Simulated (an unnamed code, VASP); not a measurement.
# ThS in VASP and in the unnamed code

```
Th S
1.0
     0.00000    2.85302    2.85302
     2.85302    0.00000    2.85302
     2.85302    2.85302    0.00000
Th S
1 1
Cartesian
  0.0000 0.0000 0.0000
  2.8530 2.8530 2.8530
```

Alike in both runs: task single point; functional PBEsol; k mesh 6 × 6 × 6; no spin polarisation.

```csv
,VASP,unnamed code
version,VASP 6.6.1,unnamed code
potentials or method,"VASP PAW PBE potentials, release 64 (Th, S)",PAW plane waves
plane-wave cutoff (eV),500,420
occupations,"fermi-dirac, width 0.1 eV",fermi-dirac
valence electrons in the cell,18,18
```

```csv
,VASP,unnamed code,unnamed code less VASP
gap on the k mesh at the Fermi level (eV),none,none,-
pressure (GPa),-2.9,-3.0,-0.12
```

VASP's potentials were made for PBE, not for PBEsol. A gap of «none» marks a metal or a gap that the smearing closes.

Spin-orbit coupling is off throughout.

How long it took:

- unnamed code: 1.6 s of wall time on 1 thread of an AMD EPYC 7R43 (Zen 3), started by `dft run input.yaml --threads 1 --pin off --max-ram 2560MiB --backend cpu --events-out ev --progress --plain --runs-dir out`.

Each time is that of a single run on a shared host, so it is rough. A run may also have computed things that aren't shown. The unnamed code was a development build. These times show the scale of the cost.
